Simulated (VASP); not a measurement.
# MnO in VASP: notebook, part 2 of 2

VASP 6.6.1. The steps go on from the part before.

## Step 4: Single point, PBE, collinear spin, ferromagnetic start

This run uses another cell than the first one, of 14.46 Å³/atom.

INCAR reads:

```
ALGO     = Normal         # electronic algorithm
EDIFF    = 1E-6           # SCF threshold, eV
ENCUT    = 520            # plane-wave cutoff, eV
GGA      = PE             # functional
ISIF     = 2              # what is computed and relaxed
ISMEAR   = -1             # smearing method
ISPIN    = 2              # spin polarisation
LASPH    = True           # aspherical terms in the spheres
LCHARG   = True           # write CHGCAR
LELF     = True           # ELF
LMAXMIX  = 4              # l up to which the mixer works
LORBIT   = 11             # projections on sites
LREAL    = False          # projectors in reciprocal space
LVHAR    = True         
LWAVE    = False          # write WAVECAR
MAGMOM   = 4 0            # initial moments
NBANDS   = 20             # bands
NELM     = 150            # most SCF steps
PREC     = Accurate       # precision mode
SIGMA    = 0.05           # smearing width, eV
```

KPOINTS reads:

```
k-points
0
Gamma
  8 8 8
```

POSCAR reads:

```
MnO
1.0
    0.0000000000      2.4365134300      2.4365134300
    2.4365134300      0.0000000000      2.4365134300
    2.4365134300      2.4365134300      0.0000000000
Mn O
1 1
Direct
    0.0000000000      0.0000000000      0.0000000000
    0.2500000000      0.2500000000      0.2500000000
```

Launch:

```sh
$ cat potpaw_PBE.64/Mn_pv/POTCAR potpaw_PBE.64/O/POTCAR > POTCAR
$ mpirun -np 1 vasp_std > vasp.out
```

Wall time 53 s (1 thread of AMD EPYC 7R13, shared host); peak memory 0.15 GiB.

It converged, with:

- Free energy: -16.3988 eV
- Pressure: -4.5 GPa
- Band gap on the k mesh: zero (filled and empty bands touch)
- Net moment: 5.00 μB per cell
- Site moments: Mn +4.44; O +0.18 μB
- Valence electrons inside the program's atomic spheres: Mn 11.33; O 4.97

Levels at points of the mesh, in eV from the Fermi level:
Spin up:
| k point | band 8 | band 9 | band 10 | band 11 | band 12 | band 13 | band 14 | band 15 | band 16 | band 17 |
| --- | --- | --- | --- | --- | --- | --- | --- | --- | --- | --- |
| (0.00, 0.00, 0.00) | -2.69 | -2.69 | -1.37 | -0.01 | -0.01 | -0.01 | 11.76 | 11.76 | 11.76 | 16.69 |
| (0.50, 0.00, 0.00) | -2.53 | -2.53 | -2.45 | -0.78 | -0.78 | 3.79 | 5.09 | 11.27 | 11.27 | 14.17 |
| (0.50, 0.50, 0.00) | -3.12 | -2.41 | -2.01 | -1.73 | -1.73 | 3.69 | 7.49 | 9.22 | 11.34 | 11.34 |
Spin down:
```csv
k point,band 4,band 5,band 6,band 7,band 8,band 9,band 10,band 11
"(0.00, 0.00, 0.00)",-18.78,-4.31,-4.31,-4.31,0.02,1.64,1.64,3.36
"(0.50, 0.00, 0.00)",-18.39,-5.60,-4.15,-4.15,1.48,1.78,1.78,2.74
"(0.50, 0.50, 0.00)",-18.28,-5.60,-4.07,-4.07,0.43,1.70,2.08,2.34
```

Caveat: the cell stands under tension; a cell with one magnetic atom can't hold antiferromagnetic order, which such compounds often take; semilocal functionals often make such compounds metallic where correlation or magnetic order opens a gap, which also shifts bond lengths. With open d or f shells a metallic result of PBE can be an artefact of self-interaction; +U or a hybrid may open a gap.

## Step 5: Single point, PBE, collinear spin, ferromagnetic start

This run uses another cell than the first one, of 14.18 Å³/atom.

INCAR reads:

```
PREC = Accurate
ENCUT = 520
EDIFF = 1E-6
ISMEAR = -1
SIGMA = 0.05
LREAL = False
LASPH = True
NELM = 150
ALGO = Normal
ISIF = 2
LWAVE = False
LCHARG = False
ISPIN = 2
MAGMOM = 4 0
LORBIT = 11
LMAXMIX = 4
GGA = PE
NBANDS = 20
```

KPOINTS reads:

```
Automatic mesh
0
Gamma
  8 8 8
```

POSCAR reads:

```
MnO
1.0
    0.0000000000      2.4365134300      2.3877831614
    2.4365134300      0.0000000000      2.3877831614
    2.4365134300      2.4365134300      0.0000000000
Mn O
1 1
Direct
    0.0000000000      0.0000000000      0.0000000000
    0.2500000000      0.2500000000      0.2500000000
```

Launch:

```sh
$ cat potpaw_PBE.64/Mn_pv/POTCAR potpaw_PBE.64/O/POTCAR > POTCAR
$ mpirun -np 1 vasp_std > vasp.out
```

Run time: 1.8 min. Hardware: 1 thread of AMD EPYC 7R13, shared host; peak memory 0.17 GiB.

The run converged. Its results:

| Item | Value |
| --- | --- |
| Free energy | -16.4102 eV |
| Pressure | -2.5 GPa |
| Net moment | 5.00 μB per cell |
| Site moments | Mn +4.43; O +0.19 μB |
| Valence electrons inside the program's atomic spheres | Mn 11.35; O 4.98 |

Stress tensor (GPa, compression positive):
```
-2.64  0.00  0.00
 0.00 -2.64  0.00
 0.00  0.00 -2.16
```

Levels at points of the mesh, in eV from the Fermi level:
Spin up:
| k point | band 8 | band 9 | band 10 | band 11 | band 12 | band 13 | band 14 | band 15 | band 16 | band 17 |
| --- | --- | --- | --- | --- | --- | --- | --- | --- | --- | --- |
| (0.00, 0.00, 0.00) | -2.75 | -2.71 | -1.40 | -0.02 | -0.02 | 0.04 | 11.84 | 11.87 | 11.87 | 16.65 |
| (0.50, 0.00, 0.00) | -2.58 | -2.56 | -2.48 | -0.81 | -0.78 | 3.82 | 5.11 | 11.20 | 11.52 | 14.28 |
| (0.50, 0.50, 0.00) | -3.14 | -2.44 | -2.01 | -1.76 | -1.76 | 3.70 | 7.82 | 9.10 | 11.33 | 11.33 |
| (0.50, 0.00, 0.50) | -3.21 | -2.45 | -2.06 | -1.79 | -1.73 | 3.70 | 7.49 | 9.36 | 11.36 | 11.68 |
Spin down:
```
           k point  band 3  band 4  band 5  band 6  band 7  band 8  band 9  band 10  band 11  band 12
(0.00, 0.00, 0.00)  -45.69  -18.94   -4.47   -4.47   -4.43    0.00    1.56     1.63     3.34     3.34
(0.50, 0.00, 0.00)  -45.70  -18.53   -5.75   -4.33   -4.26    1.43    1.73     1.74     2.72     2.73
(0.50, 0.50, 0.00)  -45.71  -18.40   -5.73   -4.24   -4.24    0.38    1.68     2.05     2.32     2.32
(0.50, 0.00, 0.50)  -45.70  -18.42   -5.78   -4.19   -4.16    0.32    1.64     2.05     2.30     2.32
```

Caveat: a cell with one magnetic atom can't hold antiferromagnetic order, which such compounds often take; semilocal functionals often make such compounds metallic where correlation or magnetic order opens a gap, which also shifts bond lengths.

## Step 6: Single point, PBE, collinear spin, ferromagnetic start

This run uses another cell than the first one, of 14.32 Å³/atom.

INCAR reads:

```
PREC = Accurate ; ENCUT = 520
EDIFF = 1E-6 ; ISMEAR = -1
SIGMA = 0.05 ; LREAL = F
LASPH = T ; NELM = 150
ALGO = Normal ; ISIF = 2
LWAVE = F ; LCHARG = F
ISPIN = 2 ; MAGMOM = 4 0
LORBIT = 11 ; LMAXMIX = 4
GGA = PE ; NBANDS = 20
```

KPOINTS is that of step 5.

POSCAR reads:

```
MnO
1.0
    0.0000000000      2.4365134300      2.4121482957
    2.4365134300      0.0000000000      2.4121482957
    2.4365134300      2.4365134300      0.0000000000
Mn O
1 1
Direct
    0.0000000000      0.0000000000      0.0000000000
    0.2500000000      0.2500000000      0.2500000000
```

Potentials or basis: VASP PAW PBE potentials, release 64 (Mn_pv, O).

Launch:

```sh
$ cat potpaw_PBE.64/Mn_pv/POTCAR potpaw_PBE.64/O/POTCAR > POTCAR
$ mpirun -np 1 vasp_std > vasp.out
```

OUTCAR:

```text
PREC = Accurate
   ENCUT = 520
   EDIFF = 1E-6
   ISMEAR = -1
   LREAL = F
   LASPH = T
   NELM = 150
   ISIF = 2
   ISPIN = 2
   LORBIT = 11
   GGA = PE

 ion  position               nearest neighbor table
   1  0.000  0.000  0.000-   2 2.10   2 2.10   2 2.10   2 2.10
   2  0.250  0.250  0.250-   1 2.10   1 2.10   1 2.10   1 2.10

  LATTYP: Found a body centered tetragonal cell.
 ALAT       =     3.4457503376
 C/A-ratio  =     1.4000714267

  Lattice vectors:

 A1 = (   0.0000000000,  -2.4365134300,  -2.4121482957)
 A2 = (   0.0000000000,   2.4365134300,  -2.4121482957)
 A3 = (   2.4365134300,   0.0000000000,   2.4121482957)

Analysis of symmetry for initial positions (statically):
=====================================================================
 Subroutine PRICEL returns:
 Original cell was already a primitive cell.

 Routine SETGRP: Setting up the symmetry group for a
 body centered tetragonal supercell.

 Subroutine GETGRP returns: Found  8 space group operations
 (whereof  8 operations were pure point group operations)
 out of a pool of 16 trial point group operations.

The static configuration has the point symmetry D_2d.

Analysis of symmetry for dynamics (positions and initial velocities):
=====================================================================
 Subroutine PRICEL returns:
 Original cell was already a primitive cell.

 Routine SETGRP: Setting up the symmetry group for a
 body centered tetragonal supercell.

 Subroutine GETGRP returns: Found  8 space group operations
 (whereof  8 operations were pure point group operations)
 out of a pool of 16 trial point group operations.

The dynamic configuration has the point symmetry D_2d.

Analysis of structural, dynamic, and magnetic symmetry:
=====================================================================
 Subroutine PRICEL returns:
 Original cell was already a primitive cell.

 Routine SETGRP: Setting up the symmetry group for a
 body centered tetragonal supercell.

 Subroutine GETGRP returns: Found  8 space group operations
 (whereof  8 operations were pure point group operations)
 out of a pool of 16 trial point group operations.

The overall configuration has the point symmetry D_2d.

 Subroutine INISYM returns: Found  8 space group operations
 (whereof  8 operations are pure point group operations),
 and found     1 'primitive' translations

----------------------------------------------------------------------------------------

                                     Primitive cell

  volume of cell :      28.6399

  direct lattice vectors                    reciprocal lattice vectors
     0.000000000  2.436513430  2.412148296    -0.205211264  0.205211264  0.207284105
     2.436513430  0.000000000  2.412148296     0.205211264 -0.205211264  0.207284105
     2.436513430  2.436513430  0.000000000     0.205211264  0.205211264 -0.207284105

  length of vectors
     3.428564874  3.428564874  3.445750338     0.356637106  0.356637106  0.356637106

  position of ions in fractional coordinates (direct lattice)
     0.000000000  0.000000000  0.000000000
     0.250000000  0.250000000  0.250000000

[... 66 lines left out ...]
 SYSTEM =  unknown system
   PREC   = accura    normal or accurate (medium, high low for compatibility)
   ISTART =      0    job   : 0-new  1-cont  2-samecut
   ICHARG =      2    charge: 1-file 2-atom 10-const
   ISPIN  =      2    spin polarized calculation?
   LNONCOLLINEAR =      F non collinear calculations
   LSORBIT =      F    spin-orbit coupling
   LASPH  =      T    aspherical Exc in radial PAW
   ENCUT  =  520.0 eV  38.22 Ry    6.18 a.u.   6.37  6.37  6.41*2*pi/ulx,y,z
   NELM   =    150;   NELMIN=  2; NELMDL= -5     # of ELM steps
   EDIFF  = 0.1E-05   stopping-criterion for ELM
   LREAL  =      F    real-space projection
   EDIFFG = 0.1E-04   stopping-criterion for IOM
   NSW    =      0    number of steps for IOM
   IBRION =     -1    ionic relax: 0-MD 1-quasi-New 2-CG
   NFREE  =      0    steps in history (QN), initial steepest desc. (CG)
   ISIF   =      2    stress and relaxation
   ISYM   =      2    0-nonsym 1-usesym 2-fastsym
   POTIM  = 0.5000    time-step for ionic-motion
   TEBEG  =    0.0;   TEEND  =   0.0 temperature during run
   PSTRESS=    0.0 pullay stress
   NELECT =      19.0000    total number of electrons
   NUPDOWN=      -1.0000    fix difference up-down
   EMIN   =  10.00;   EMAX   =-10.00  energy-range for DOS
   EFERMI =   0.00;   METHOD = LEGACY
   ISMEAR =    -1;   SIGMA  =   0.05  broadening in eV -4-tet -1-fermi 0-gaus
   EFERMI_NEDOS =   21; number of points for ismear=-14 and -15
   IALGO  =     38    algorithm
   IMIX   =      4    mixing-type and parameters
     AMIX     =   0.40;   BMIX     =  1.00
     AMIX_MAG =   1.60;   BMIX_MAG =  1.00
  volume/ion in A,a.u.               =      14.32        96.64
  Fermi-wavevector in a.u.,A,eV,Ry     =   1.427805  2.698160 27.737196  2.038626
  Thomas-Fermi vector in A             =   2.547935
   LORBIT       =     11    0 simple, 1 ext, 2 COOP (PROOUT), +10 PAW based schemes
   GGA     = PE    functional components
   LHFCALC =     F    Hartree Fock is set to
   AEXX    =    0.0000 exact exchange contribution
   IVDW    =     0    specifies the selected vdW correction
   LEPSILON=     F    determine dielectric tensor
   LRPA    =     F    only Hartree local field effects (RPA)
 spin polarized calculation
  energy-cutoff  :      520.00
  volume of cell :       28.64
 maximum number of plane-waves:       783
 NGX is ok and might be reduce to    28
   NGX = 13   NGY = 13   NGZ = 13

 number of electron      19.0000010 magnetization       4.9977871

 Free energy of the ion-electron system (eV)
  ---------------------------------------------------
  ext. energy  EPLUGINS =         0.00000000
  ---------------------------------------------------
  free energy    TOTEN  =       -16.40555458 eV

  energy without entropy =      -16.40356864  energy(sigma->0) =      -16.40456161

 E-fermi :   4.8989     XC(G=0): -10.1968

 val. band max:        4.8876660856   @ k =   0.0000   0.0000   0.0000
 cond. band min:       4.9092080643   @ k =   0.0000   0.0000   0.0000
 fundamental gap:      0.0215419787
 Fermi energy:         4.8989262353

 spin component 1

 k-point     1 :       0.0000    0.0000    0.0000
  band No.  band energies     occupation
      1     -45.5386      1.00000
      2     -45.5342      1.00000
      3     -45.5342      1.00000
      4     -14.3720      1.00000
      5      -0.8000      1.00000
      6      -0.8000      1.00000
[... 541 lines left out ...]
     19      23.1621      0.00000
     20      26.3744      0.00000

 [... further k-points ...]

 spin component 2

 k-point     1 :       0.0000    0.0000    0.0000
  band No.  band energies     occupation
      1     -40.7763      1.00000
      2     -40.7729      1.00000
      3     -40.7729      1.00000
      4     -13.9601      1.00000
      5       0.5097      1.00000
      6       0.5097      1.00000
[... 541 lines left out ...]
     19      24.4902      0.00000
     20      27.5446      0.00000

 [... further k-points ...]

------------------------ aborting loop because EDIFF is reached ----------------------------------------

  FORCE on cell =-STRESS in cart. coord.  units (eV):
  Direction    XX          YY          ZZ          XY          YZ          ZX
  --------------------------------------------------------------------------------------
  -------------------------------------------------------------------------------------
  Total       -0.6444715     -0.6444715     -0.5975712      0.0000000     -0.0000000      0.0000000
  in kB      -36.0531074    -36.0531074    -33.4294006      0.0000000     -0.0000000      0.0000000
  external PRESSURE =     -35.1785385 kB  Pullay stress =       0.0000000 kB

 VOLUME and BASIS-vectors are now :
 -----------------------------------------------------------------------------
  energy-cutoff  :      520.00
  volume of cell :       28.64
      direct lattice vectors                 reciprocal lattice vectors
     0.000000000  2.436513430  2.412148296    -0.205211264  0.205211264  0.207284105
     2.436513430  0.000000000  2.412148296     0.205211264 -0.205211264  0.207284105
     2.436513430  2.436513430  0.000000000     0.205211264  0.205211264 -0.207284105

 POSITION                                       TOTAL-FORCE (eV/Angst)
 -----------------------------------------------------------------------------------
      0.00000      0.00000      0.00000        -0.000000      0.000000      0.000000
      1.21826      1.21826      1.20607         0.000000      0.000000      0.000000
 -----------------------------------------------------------------------------------
    total drift:                               -0.000000     -0.000000     -0.000001

  FREE ENERGIE OF THE ION-ELECTRON SYSTEM (eV)
  ---------------------------------------------------
  free  energy   TOTEN  =       -16.4055545799 eV

  energy  without entropy=      -16.4035686441  energy(sigma->0) =      -16.40456161

 total charge

# of ion       s       p       d       tot
------------------------------------------
    1        0.225   6.197   4.920  11.342
    2        1.554   3.424   0.000   4.978
--------------------------------------------------
tot          1.779   9.621   4.920  16.320

 magnetization (x)

# of ion       s       p       d       tot
------------------------------------------
    1        0.037   0.054   4.346   4.437
    2        0.018   0.165   0.000   0.183
--------------------------------------------------
tot          0.055   0.219   4.346   4.620
```

OSZICAR:

```text
N       E                     dE             d eps       ncg     rms          rms(c)
DAV:   1     0.173323659262E+03    0.17332E+03   -0.10590E+04  4728   0.104E+03
DAV:   2    -0.960808233402E+01   -0.18293E+03   -0.17093E+03  4868   0.316E+02
DAV:   3    -0.190943851928E+02   -0.94863E+01   -0.93680E+01  5312   0.784E+01
DAV:   4    -0.191772631301E+02   -0.82878E-01   -0.82857E-01  5280   0.771E+00
DAV:   5    -0.191782191587E+02   -0.95603E-03   -0.95601E-03  5316   0.824E-01    0.147E+01
DAV:   6    -0.168815872484E+02    0.22966E+01   -0.14184E+01  6208   0.382E+01    0.146E+01
DAV:   7    -0.164206608166E+02    0.46093E+00   -0.19312E+00  5116   0.203E+01    0.822E+00
DAV:   8    -0.164195081920E+02    0.11526E-02   -0.21256E-01  5292   0.317E+00    0.459E+00
DAV:   9    -0.164048419517E+02    0.14666E-01   -0.58063E-02  4864   0.224E+00    0.865E-01
DAV:  10    -0.164049080777E+02   -0.66126E-04   -0.10475E-02  4960   0.974E-01    0.264E-01
DAV:  11    -0.164053660321E+02   -0.45795E-03   -0.19652E-03  5256   0.383E-01    0.119E-01
DAV:  12    -0.164054937069E+02   -0.12767E-03   -0.81929E-05  5284   0.112E-01    0.449E-02
DAV:  13    -0.164055370770E+02   -0.43370E-04   -0.40002E-05  5232   0.503E-02    0.373E-02
DAV:  14    -0.164055549234E+02   -0.17846E-04   -0.14504E-05  5180   0.250E-02    0.100E-02
DAV:  15    -0.164055545799E+02    0.34350E-06   -0.13372E-06  4712   0.101E-02
   1 F= -.16405555E+02 E0= -.16404562E+02  d E =-.198594E-02  mag=     4.9980
```

Wall time 1.7 min (1 thread of AMD EPYC 7R13, shared host); peak memory 0.17 GiB.

What came out:

```yaml
Free_energy: -16.4056 eV
Pressure: -3.5 GPa
Net_moment: 5.00 μB per cell
Site_moments: Mn +4.44; O +0.18 μB
Valence_electrons_inside_the_program's_atomic_spheres: Mn 11.34; O 4.98
```

Levels at points of the mesh, in eV from the Fermi level:
Spin up:
| k point | band 8 | band 9 | band 10 | band 11 | band 12 | band 13 | band 14 | band 15 | band 16 | band 17 |
| --- | --- | --- | --- | --- | --- | --- | --- | --- | --- | --- |
| (0.00, 0.00, 0.00) | -2.72 | -2.70 | -1.38 | -0.01 | -0.01 | 0.02 | 11.80 | 11.82 | 11.82 | 16.67 |
| (0.50, 0.00, 0.00) | -2.56 | -2.54 | -2.46 | -0.80 | -0.78 | 3.80 | 5.10 | 11.23 | 11.39 | 14.23 |
| (0.50, 0.50, 0.00) | -3.13 | -2.42 | -2.01 | -1.75 | -1.75 | 3.69 | 7.65 | 9.16 | 11.34 | 11.34 |
| (0.50, 0.00, 0.50) | -3.16 | -2.43 | -2.04 | -1.76 | -1.73 | 3.70 | 7.49 | 9.29 | 11.35 | 11.51 |
Spin down:
```csv
k point,band 5,band 6,band 7,band 8,band 9,band 10
"(0.00, 0.00, 0.00)",-4.39,-4.39,-4.37,0.01,1.60,1.63
"(0.50, 0.00, 0.00)",-5.67,-4.24,-4.20,1.45,1.75,1.76
"(0.50, 0.50, 0.00)",-5.66,-4.16,-4.16,0.40,1.69,2.07
"(0.50, 0.00, 0.50)",-5.69,-4.13,-4.11,0.37,1.67,2.07
```

Caveat: the cell stands under tension; a cell with one magnetic atom can't hold antiferromagnetic order, which such compounds often take; semilocal functionals often make such compounds metallic where correlation or magnetic order opens a gap, which also shifts bond lengths.

## Step 7: The runs side by side

```csv
level,cell,k mesh,grid for exact exchange (PRECFOCK),share of exact exchange,screening parameter,gap on the mesh (eV),pressure (GPa),moment (μB)
HSE06,"a = 3.384 Å, angles 60.0°, 2 atoms",5 × 5 × 5,Normal,0.25,0.2079 1/Å,0.29,0.7,5.00
r2SCAN0,"a = 3.446 Å, angles 60.0°, 2 atoms",5 × 5 × 5,Normal,0.25,-,1.49,-7.0,5.00
PBE,"a = 3.446 Å, angles 60.0°, 2 atoms",8 × 8 × 8,-,-,-,none,-4.5,5.00
PBE,"a = 3.411, b = 3.411, c = 3.446 Å, angles 59.7, 59.7, 60.7°, 2 atoms",8 × 8 × 8,-,-,-,-,-2.5,5.00
PBE,"a = 3.429, b = 3.429, c = 3.446 Å, angles 59.8, 59.8, 60.3°, 2 atoms",8 × 8 × 8,-,-,-,-,-3.5,5.00
```

Alike in all rows: task single point; potentials or basis VASP PAW PBE potentials, release 64 (Mn_pv, O); spin collinear, ferromagnetic start; cutoff (eV) 520; smearing fermi-dirac 0.05 eV.

Caveats: some runs use coarse meshes; a cell with one magnetic atom can't hold antiferromagnetic order, which such compounds often take; semilocal functionals often make such compounds metallic where correlation or magnetic order opens a gap, which also shifts bond lengths (at least some runs); the PAW data sets were made with another functional, which shifts forces and pressure a little (at least some runs); the cell stands under tension (at least some runs).

Absolute energies hang on the potentials; compare differences alone.
